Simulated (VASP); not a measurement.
Here is a VASP 6.6.1 calculation.

Contents of INCAR:

```
PREC = Accurate
ENCUT = 520
EDIFF = 1E-6
ISMEAR = 0
SIGMA = 0.15
LREAL = False
LASPH = True
NELM = 100
ALGO = Normal
ISIF = 2
LWAVE = False
LCHARG = False
GGA = PS
IVDW = 12
NBANDS = 18
```

Contents of KPOINTS:

```
regular mesh
0
Gamma
  12 12 8
```

POSCAR

```
PtSe2
1.0
    3.7388646046      0.0000000000      0.0000000000
   -1.8694323023      3.4807981086      0.0000000000
    0.0000000000      0.0000000000      4.6296715343
Pt Se
1 2
Direct
    0.0000000000      0.0000000000      0.0000000000
    0.3333333333      0.6666666667      0.2721511594
    0.6666666667      0.3333333333      0.7278488406
```

Potentials or basis: VASP PAW PBE potentials, release 64 (Pt, Se).

Command:

```bash
$ cat potpaw_PBE.64/Pt/POTCAR potpaw_PBE.64/Se/POTCAR > POTCAR
$ mpirun -np 1 vasp_std > vasp.out
```

**Question.** Predict the band gap on the k mesh.

**Answer.** Zero (bands 11 and 12 overlap by 0.86 eV).

**Question.** Estimate the largest force.

**Answer.** 0.582 eV/Å.

Stress tensor (GPa, compression positive):
```
 -6.42   0.00   0.00
  0.00 -15.69  -1.91
  0.00  -1.91  -5.62
```

Caveat: the cell differs from its parent crystal (normal strain along x +0.0000, normal strain along y +0.0750); the stress differs along the axes, from -16 to -6 GPa; the PAW data sets were made with another functional, which shifts forces and pressure a little; spin-orbit coupling is left out, which moves the levels of the heavy elements.

The PBEsol+D3(BJ) single point behind this (3 atoms in its input) took 89 s of wall time on one MPI rank of Intel Xeon 6975P-C (Granite Rapids). The host was shared, so the time is rough.
